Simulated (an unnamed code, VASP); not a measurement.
CuI: VASP beside the unnamed code

File POSCAR:

```
CuI
1.0
    0.0000000000      3.0314995827      3.0314995827
    3.0314995827      0.0000000000      3.0314995827
    3.0314995827      3.0314995827      0.0000000000
Cu I
1 1
Direct
    0.7500000000      0.7500000000      0.7500000000
    0.0000000000      0.0000000000      0.0000000000
```

Contents of INCAR.step1:

```
PREC     = Accurate       # precision mode
ENCUT    = 660            # plane-wave cutoff, eV
ISMEAR   = 0              # smearing method
SIGMA    = 0.05           # smearing width, eV
LREAL    = F              # projectors in reciprocal space
LASPH    = T              # aspherical terms in the spheres
NELM     = 120            # most SCF steps
NBANDS   = 16             # bands
GGA      = PE             # functional
ALGO     = Normal         # electronic algorithm
EDIFF    = 1E-5           # SCF threshold, eV
LWAVE    = T              # write WAVECAR
LCHARG   = F              # write CHGCAR
GGA_COMPAT= F
```

File INCAR.step2:

```
PREC     = Accurate       # precision mode
ENCUT    = 660            # plane-wave cutoff, eV
EDIFF    = 1E-6           # SCF threshold, eV
ISMEAR   = 0              # smearing method
SIGMA    = 0.05           # smearing width, eV
LREAL    = F              # projectors in reciprocal space
LASPH    = T              # aspherical terms in the spheres
NELM     = 120            # most SCF steps
ALGO     = Normal         # electronic algorithm
ISIF     = 2              # what is computed and relaxed
LWAVE    = F              # write WAVECAR
LCHARG   = F              # write CHGCAR
METAGGA  = R2SCAN         # meta-GGA
LMIXTAU  = T            
NBANDS   = 16             # bands
ISTART   = 1            
GGA_COMPAT= F
```

The input KPOINTS:

```
regular mesh
0
Gamma
  10 10 10
```

Input for the unnamed code:

```yaml
crystal:
  lattice:
    - [0.0, 3.0314995827, 3.0314995827]
    - [3.0314995827, 0.0, 3.0314995827]
    - [3.0314995827, 3.0314995827, 0.0]
  atoms:
    - { symbol: Cu, position: [0.75, 0.75, 0.75] }
    - { symbol: I, position: [0.0, 0.0, 0.0] }
basis:
  ecutwfc: 500
  ecutrho_ratio: 4
kpoints:
  mp_grid: { grid: [10, 10, 10] }
hamiltonian:
  xc: r2scan
scf:
  occupations: { method: gaussian, width: 0.05 }
output:
  forces: true
  stress: true
  eigenvalues: true
```

Alike in both runs: task single point; functional r2SCAN; k mesh 10 × 10 × 10; occupations gaussian, width 0.05 eV; no spin polarisation.

|  | VASP | unnamed code |
| --- | --- | --- |
| version | VASP 6.6.1 | unnamed code |
| potentials or method | VASP PAW PBE potentials, release 64 (Cu, I) | scalar-relativistic, plane waves, PAW |
| plane-wave cutoff (eV) | 660 | 500 |
| valence electrons in the cell | 18 | 36 |

VASP gave:

| Item | Value |
| --- | --- |
| gap on the k mesh at the Fermi level (eV) | 1.61 |
| least direct gap on the mesh (eV) | 1.61 |
| pressure (GPa) | -0.9 |

Q: What did the unnamed code give for the same quantities?

A: gap on the k mesh at the Fermi level (eV): 1.61; least direct gap on the mesh (eV): 1.61; pressure (GPa): -0.8.

VASP's potentials were made for PBE, not for r2SCAN. VASP's potentials hold 18 valence electrons a cell and the unnamed code's 36, so a difference there can come from the potentials and not from the codes.

Spin-orbit coupling is off throughout.

Cost of the runs:

- unnamed code: 7.6 s of wall time on 4 threads of an Intel Xeon at 2.5 GHz (Skylake/Cascade Lake), started by `dft run input.yaml --threads 4 --pin off --max-ram 9216MiB --backend cpu --events-out ev --progress --plain --runs-dir out`.

Each run was timed once on a host shared with other jobs, which can slow it. A time includes anything else that the run computed. The unnamed code was a development build.
